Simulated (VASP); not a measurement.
Crystal: Ge.

```xyz
2
Lattice="0.0000 2.8378 2.8378 2.8378 0.0000 2.8378 2.8378 2.8378 0.0000" Properties=species:S:1:pos:R:3 pbc="T T T"
Ge    0.0000    0.0000    0.0000
Ge    1.4189    1.4189    1.4189
```

Base run:

```yaml
Program: VASP 6.6.1
Functional: PBE
Potentials_or_basis: VASP PAW PBE potentials, release 64 (Ge_d)
Cutoff: 500 eV
k_mesh: 7 × 7 × 7
Occupations: fermi-dirac, width 0.05 eV
Spin: no spin polarisation
```

Its results: band gap on the k mesh zero (filled and empty bands touch); pressure 2.8 GPa.

The run is repeated on the same cell with these changes: functional from PBE to HSE06; cutoff from 500 eV to 520 eV; further incar settings from ALGO = Normal; EDIFF = 1e-06; NBANDS = 21 to ALGO = Normal; EDIFF = 1e-07; NBANDS = 21. What comes out?

Band gap on the k mesh 0.77 eV; pressure 0.2 GPa.

Caveats: semilocal functionals underestimate gaps, and a narrow one can read as zero (at least some runs); the PAW data sets were made with another functional, which shifts forces and pressure a little (at least some runs); an odd mesh through Γ misses points on the zone boundary, where band edges can lie (at least some runs).

Wall times with 2 atoms in the input: PBE single point, 16 s on one MPI rank of Intel Xeon 8259CL; HSE06 single point, 75 min on 4 MPI ranks of Intel Xeon Platinum 8375C (Ice Lake). Launch command of the longer: `mpirun -np 4 vasp_std > vasp.out`. This isn't a like-for-like benchmark. The hosts were shared, so the times are rough.
